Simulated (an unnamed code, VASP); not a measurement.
# Cu in VASP and in the unnamed code

```xyz
2
Lattice="1.1640 -3.7943 0.0000 1.1640 3.7943 0.0000 0.0000 0.0000 2.3646" Properties=species:S:1:pos:R:3 pbc="T T T"
Cu    1.1640    2.7786    0.5912
Cu    1.1640   -2.7786    1.7735
```

Change from the starting cell: volume 10.444 Å^3 an atom, stretch along a over the lengths across it, relative to the relaxed cell 1.0000.

Alike in both runs: task single point; functional PBEsol; k mesh 22 × 22 × 20; occupations gaussian, width 0.15 eV; no spin polarisation.

|  | VASP | unnamed code |
| --- | --- | --- |
| version | VASP 6.6.1 | unnamed code |
| potentials or method | VASP PAW PBE potentials, release 64 (Cu) | scalar-relativistic, plane waves, PAW |
| plane-wave cutoff (eV) | 520 | 520 |
| valence electrons in the cell | 22 | 38 |

```csv
,VASP,unnamed code,unnamed code less VASP
gap on the k mesh at the Fermi level (eV),none,none,-
pressure (GPa),27.3,26.9,-0.45
"traceless stress, the component that is largest in VASP (GPa)",-1.79,-1.64,+0.155
rms of the force components (eV/Å),0.123,0.118,-0.0052
```

VASP's potentials were made for PBE, not for PBEsol, and the unnamed code warns of the same on its side. Atom by atom the forces differ by 0.005 eV/Å (rms over components). A gap of «none» marks a metal or a gap that the smearing closes. The functional is the same, so the differences come from potentials, cutoffs and numerics. VASP's potentials hold 22 valence electrons a cell and the unnamed code's 38, so a difference there can come from the potentials and not from the codes.

How long it took:

|  | VASP | unnamed code |
| --- | --- | --- |
| wall time | not given | 49 s |
| run on | 1 core | 2 threads |
| processor | Intel Xeon Platinum 8488C (Sapphire Rapids) | Arm Neoverse N1 |
| launch command | `mpirun -np 1 vasp_std > vasp.out` | `dft run input.yaml --threads 2 --pin off --max-ram 4096MiB --backend cpu --events-out ev --progress --plain --runs-dir out` |

Each time is that of a single run on a shared host, so it is rough. A run may also have computed things that aren't shown. The unnamed code was a development build. These times show the scale of the cost.
